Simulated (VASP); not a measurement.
# PtS2 in VASP: further runs, part 2 of 2

VASP 6.6.1. Earlier steps stand in the parts before.

## 5. Single point, PBE+D3(BJ)

Input file INCAR:

```
SYSTEM = PtS2
ALGO     = Normal         ! electronic algorithm
DIPOL    = 0.5 0.5 0.500
EDIFF    = 1E-6           ! SCF threshold, eV
ENCUT    = 520            ! plane-wave cutoff, eV
GGA      = PE             ! functional
IDIPOL   = 3            
ISIF     = 2              ! what is computed and relaxed
ISMEAR   = 0              ! smearing method
IVDW     = 12             ! dispersion correction
LASPH    = .TRUE.         ! aspherical terms in the spheres
LCHARG   = .FALSE.        ! write CHGCAR
LDIPOL   = .TRUE.       
LREAL    = .FALSE.        ! projectors in reciprocal space
LWAVE    = .FALSE.        ! write WAVECAR
NBANDS   = 18             ! bands
NELM     = 100            ! most SCF steps
PREC     = Accurate       ! precision mode
SIGMA    = 0.02           ! smearing width, eV
```

Input file KPOINTS:

```
k-points
0
G
  9 9 1
  0 0 0
```

Input file POSCAR:

```
PtS2
1.0
    3.4940000000      0.0000000000      0.0000000000
   -1.7470000000      3.0258927608      0.0000000000
    0.0000000000      0.0000000000     30.8254864268
S Pt
2 1
Direct
    0.6666666667      0.3333333333      0.4590111902
    0.3333333333      0.6666666667      0.5409888098
    0.0000000000      0.0000000000      0.5000000000
```

Potentials or basis: VASP PAW PBE potentials, release 64 (S, Pt).

Launch:

```sh
$ cat potpaw_PBE.64/S/POTCAR potpaw_PBE.64/Pt/POTCAR > POTCAR
$ mpirun -np 1 vasp_std > vasp.out
```

OUTCAR:

```text
SYSTEM = PtS2
   EDIFF = 1E-6
   ENCUT = 520
   GGA = PE
   ISIF = 2
   ISMEAR = 0
   IVDW = 12
   LASPH = .TRUE.
   LREAL = .FALSE.
   NELM = 100
   PREC = Accurate
 IVDW          = 12

 ion  position               nearest neighbor table
   1  0.667  0.333  0.459-   3 2.38   3 2.38   3 2.38
   2  0.333  0.667  0.541-   3 2.38   3 2.38   3 2.38
   3  0.000  0.000  0.500-   1 2.38   2 2.38   2 2.38   1 2.38   1 2.38   2 2.38

  LATTYP: Found a hexagonal cell.
 ALAT       =     3.4940000000
 C/A-ratio  =     8.8224059607

  Lattice vectors:

 A1 = (   3.4940000000,   0.0000000000,   0.0000000000)
 A2 = (  -1.7470000000,   3.0258927608,   0.0000000000)
 A3 = (   0.0000000000,   0.0000000000,  30.8254864268)

Analysis of symmetry for initial positions (statically):
=====================================================================
 Subroutine PRICEL returns:
 Original cell was already a primitive cell.

 Routine SETGRP: Setting up the symmetry group for a
 hexagonal supercell.

 Subroutine GETGRP returns: Found 12 space group operations
 (whereof 12 operations were pure point group operations)
 out of a pool of 24 trial point group operations.

The static configuration has the point symmetry D_3d.

Analysis of symmetry for dynamics (positions and initial velocities):
=====================================================================
 Subroutine PRICEL returns:
 Original cell was already a primitive cell.

 Routine SETGRP: Setting up the symmetry group for a
 hexagonal supercell.

 Subroutine GETGRP returns: Found 12 space group operations
 (whereof 12 operations were pure point group operations)
 out of a pool of 24 trial point group operations.

The dynamic configuration has the point symmetry D_3d.

 Subroutine INISYM returns: Found 12 space group operations
 (whereof 12 operations are pure point group operations),
 and found     1 'primitive' translations

----------------------------------------------------------------------------------------

                                     Primitive cell

  volume of cell :     325.9015

  direct lattice vectors                    reciprocal lattice vectors
     3.494000000  0.000000000  0.000000000     0.286204923  0.165240489  0.000000000
    -1.747000000  3.025892761  0.000000000     0.000000000  0.330480978  0.000000000
     0.000000000  0.000000000 30.825486427     0.000000000  0.000000000  0.032440688

  length of vectors
     3.494000000  3.494000000 30.825486427     0.330480978  0.330480978  0.032440688

  position of ions in fractional coordinates (direct lattice)
     0.666666667  0.333333333  0.459011190
     0.333333333  0.666666667  0.540988810
     0.000000000  0.000000000  0.500000000

  ion indices of the primitive-cell ions
   primitive index   ion index
                 1           1
                 2           2
                 3           3

----------------------------------------------------------------------------------------

 KPOINTS: k-points

Automatic generation of k-mesh.
 Grid dimensions read from file:
 generate k-points for:    9    9    1

 Generating k-lattice:

  Cartesian coordinates                     Fractional coordinates (reciprocal lattice)
[... 24 lines left out ...]
  0.333333  0.111111  0.000000     12.000000
  0.444444  0.111111  0.000000      6.000000
  0.222222  0.222222  0.000000      6.000000
  0.333333  0.222222  0.000000     12.000000
  0.333333  0.333333  0.000000      2.000000
   k-points           NKPTS =     12   k-points in BZ     NKDIM =     12   number of bands    NBANDS=     18
   number of dos      NEDOS =    301   number of ions     NIONS =      3
   total plane-waves  NPLWV = 188160
   dimension x,y,z NGX =    28 NGY =   28 NGZ =  240
   dimension x,y,z NGXF=    56 NGYF=   56 NGZF=  480
   ions per type =               2   1
   NGX,Y,Z   is equivalent  to a cutoff of  13.32, 13.32, 12.94 a.u.
   NGXF,Y,Z  is equivalent  to a cutoff of  26.65, 26.65, 25.89 a.u.
 SYSTEM =  PtS2
   PREC   = accura    normal or accurate (medium, high low for compatibility)
   ISTART =      0    job   : 0-new  1-cont  2-samecut
   ICHARG =      2    charge: 1-file 2-atom 10-const
   ISPIN  =      1    spin polarized calculation?
   LNONCOLLINEAR =      F non collinear calculations
   LSORBIT =      F    spin-orbit coupling
   LASPH  =      T    aspherical Exc in radial PAW
   ENCUT  =  520.0 eV  38.22 Ry    6.18 a.u.   6.50  6.50 57.31*2*pi/ulx,y,z
   NELM   =    100;   NELMIN=  2; NELMDL= -5     # of ELM steps
   EDIFF  = 0.1E-05   stopping-criterion for ELM
   LREAL  =      F    real-space projection
   EDIFFG = 0.1E-04   stopping-criterion for IOM
   NSW    =      0    number of steps for IOM
   IBRION =     -1    ionic relax: 0-MD 1-quasi-New 2-CG
   NFREE  =      0    steps in history (QN), initial steepest desc. (CG)
   ISIF   =      2    stress and relaxation
   ISYM   =      2    0-nonsym 1-usesym 2-fastsym
   POTIM  = 0.5000    time-step for ionic-motion
   TEBEG  =    0.0;   TEEND  =   0.0 temperature during run
   PSTRESS=    0.0 pullay stress
   NELECT =      22.0000    total number of electrons
   NUPDOWN=      -1.0000    fix difference up-down
   EMIN   =  10.00;   EMAX   =-10.00  energy-range for DOS
   EFERMI =   0.00;   METHOD = LEGACY
   ISMEAR =     0;   SIGMA  =   0.02  broadening in eV -4-tet -1-fermi 0-gaus
   EFERMI_NEDOS =   21; number of points for ismear=-14 and -15
   IALGO  =     38    algorithm
   IMIX   =      4    mixing-type and parameters
     AMIX     =   0.40;   BMIX     =  1.00
     AMIX_MAG =   1.60;   BMIX_MAG =  1.00
  volume/ion in A,a.u.               =     108.63       733.10
  Fermi-wavevector in a.u.,A,eV,Ry     =   0.666582  1.259657  6.045498  0.444332
  Thomas-Fermi vector in A             =   1.740928
   LORBIT       =      0    0 simple, 1 ext, 2 COOP (PROOUT), +10 PAW based schemes
   GGA     = PE    functional components
   LHFCALC =     F    Hartree Fock is set to
   AEXX    =    0.0000 exact exchange contribution
   IVDW    =    12    specifies the selected vdW correction
   LEPSILON=     F    determine dielectric tensor
   LRPA    =     F    only Hartree local field effects (RPA)
 non-spin polarized calculation
 Gauss-broadening in eV      SIGMA  =   0.02
  energy-cutoff  :      520.00
  volume of cell :      325.90
 maximum number of plane-waves:      8887
 NGX is ok and might be reduce to    28

 number of electron      22.0000000 magnetization

 dipolmoment           0.000000      0.000000     -0.000000 electrons x Angstroem

 Free energy of the ion-electron system (eV)
  ---------------------------------------------------
  ext. energy  EPLUGINS =         0.00000000
  ---------------------------------------------------
  free energy    TOTEN  =       -15.42062491 eV

  energy without entropy =      -15.42062491  energy(sigma->0) =      -15.42062491

 E-fermi :  -4.1317     XC(G=0):  -2.2315

 val. band max:       -4.2815038929   @ k =   0.1111   0.0000   0.0000
 cond. band min:      -2.4143865477   @ k =   0.2222  -0.0000   0.0000
 fundamental gap:      1.8671173453
 Fermi energy:        -4.1316698323

 k-point     1 :       0.0000    0.0000    0.0000
  band No.  band energies     occupation
      1     -18.4048      2.00000
      2     -16.2211      2.00000
      3      -9.8287      2.00000
      4      -9.8287      2.00000
      5      -9.7070      2.00000
      6      -7.1954      2.00000
[... 229 lines left out ...]
      5      -9.5440      2.00000
      6      -7.7933      2.00000
[... 10 lines left out ...]
     17       5.2721      0.00000
     18       5.4993      0.00000

------------------------ aborting loop because EDIFF is reached ----------------------------------------

 vacuum level on the upper side and lower side of the slab       (xc-potential included)        -0.007        -0.007

 Edisp (eV)   -0.84816

 E8    (eV) :    -0.3652

  FORCE on cell =-STRESS in cart. coord.  units (eV):
  Direction    XX          YY          ZZ          XY          YZ          ZX
  --------------------------------------------------------------------------------------
  -------------------------------------------------------------------------------------
  Total       0.99531     0.99531     0.06634     0.00000     0.00000    -0.00000
  in kB       4.89306     4.89306     0.32613     0.00000     0.00000    -0.00000
  external pressure =        3.37 kB  Pullay stress =        0.00 kB

 VOLUME and BASIS-vectors are now :
 -----------------------------------------------------------------------------
  energy-cutoff  :      520.00
  volume of cell :      325.90
      direct lattice vectors                 reciprocal lattice vectors
     3.494000000  0.000000000  0.000000000     0.286204923  0.165240489  0.000000000
    -1.747000000  3.025892761  0.000000000     0.000000000  0.330480978  0.000000000
     0.000000000  0.000000000 30.825486427     0.000000000  0.000000000  0.032440688

 POSITION                                       TOTAL-FORCE (eV/Angst)
 -----------------------------------------------------------------------------------
      1.74700      1.00863     14.14924         0.000000     -0.000000     -0.031216
     -0.00000      2.01726     16.67624        -0.000000      0.000000      0.031216
      0.00000      0.00000     15.41274         0.000000      0.000000     -0.000000
 -----------------------------------------------------------------------------------
    total drift:                               -0.000000      0.000000     -0.000000

  FREE ENERGIE OF THE ION-ELECTRON SYSTEM (eV)
  ---------------------------------------------------
  free  energy   TOTEN  =       -16.2687892926 eV

  energy  without entropy=      -16.2687892926  energy(sigma->0) =      -16.26878929

 vacuum level on the upper side and lower side of the slab         2.045         2.045
```

It took 1.7 min on 1 thread of Intel Xeon 8481C, shared host; peak memory 0.49 GiB.

What came out:

| Item | Value |
| --- | --- |
| Free energy | -16.2688 eV |
| Largest force | 0.031 eV/Å |
| Band gap on the k mesh | 1.87 eV (least direct gap 1.96 eV) |
| Dispersion energy per atom | -0.283 eV |

Forces in eV/Å, atoms in the order of the input:
```
S    0.000  0.000 -0.031
S    0.000  0.000  0.031
Pt   0.000  0.000  0.000
```

Caveat: spin-orbit coupling is left out, which moves the levels of the heavy elements.

## 6. Single point, PBE+D3(BJ)

This run uses another cell than the first one.

Input file INCAR:

```
  PREC = Accurate
  ENCUT = 520
  EDIFF = 1E-7
  ISMEAR = 0
  SIGMA = 0.02
  LREAL = False
  LASPH = True
  NELM = 100
  ALGO = Normal
  ISIF = 2
  LWAVE = False
  LCHARG = False
  LDIPOL = True
  IDIPOL = 3
  DIPOL = 0.5 0.5 0.500
  GGA = PE
  IVDW = 12
  NBANDS = 18
```

Input file KPOINTS:

```
Automatic mesh
0
Gamma
  9 9 1
```

Input file POSCAR:

```
PtS2
1.0
    3.4470000000      0.0000000000      0.0000000000
   -1.7235000000      2.9851895668      0.0000000000
    0.0000000000      0.0000000000     30.8254864268
S Pt
2 1
Direct
    0.6666666667      0.3333333333      0.4597086650
    0.3333333333      0.6666666667      0.5402913350
    0.0000000000      0.0000000000      0.5000000000
```

Potentials or basis: VASP PAW PBE potentials, release 64 (S, Pt).

Launch:

```sh
$ cat potpaw_PBE.64/S/POTCAR potpaw_PBE.64/Pt/POTCAR > POTCAR
$ mpirun -np 1 vasp_std > vasp.out
```

It took 82 s on 1 thread of Intel Xeon 8481C, shared host; peak memory 0.47 GiB.

The run converged. Its results:

| Quantity | Value |
| --- | --- |
| Free energy | -16.1921 eV |
| Largest force | 0.736 eV/Å |
| Band gap on the k mesh | 1.95 eV (least direct gap 2.04 eV) |
| Dispersion energy per atom | -0.292 eV |

Forces on the atoms (eV/Å):
```
S    0.000  0.000 -0.736
S    0.000  0.000  0.736
Pt   0.000  0.000  0.000
```

Levels at points of the mesh, in eV from the valence-band top:
```csv
k point,band 9,band 10,band 11,band 12,band 13,band 14
"(0.00, 0.00, 0.00)",-0.85,-0.16,-0.16,3.51,3.51,5.53
```

Caveat: spin-orbit coupling is left out, which moves the levels of the heavy elements.

## 7. Summary

```tsv
cell	gap on the mesh (eV)	largest force (eV/Å)
a = 3.494, b = 3.494, c = 30.825 Å, angles 90.0, 90.0, 120.0°, 3 atoms, atomic positions A	1.79	0.52
a = 3.541, b = 3.541, c = 30.825 Å, angles 90.0, 90.0, 120.0°, 3 atoms, atomic positions B	1.89	0.84
a = 3.494, b = 3.494, c = 30.825 Å, angles 90.0, 90.0, 120.0°, 3 atoms, atomic positions C	1.94	0.95
a = 3.494, b = 3.494, c = 30.825 Å, angles 90.0, 90.0, 120.0°, 3 atoms, atomic positions D	1.87	0.03
a = 3.447, b = 3.447, c = 30.825 Å, angles 90.0, 90.0, 120.0°, 3 atoms, atomic positions E	1.95	0.74
```

Alike in all rows: task single point; level PBE+D3(BJ); potentials or basis VASP PAW PBE potentials, release 64 (S, Pt); no spin polarisation; k mesh 9 × 9 × 1; cutoff (eV) 520; smearing gaussian 0.02 eV.

Caveats: spin-orbit coupling is left out, which moves the levels of the heavy elements.

Total energies depend on the potentials used, so only differences within one code and one set of settings carry meaning.
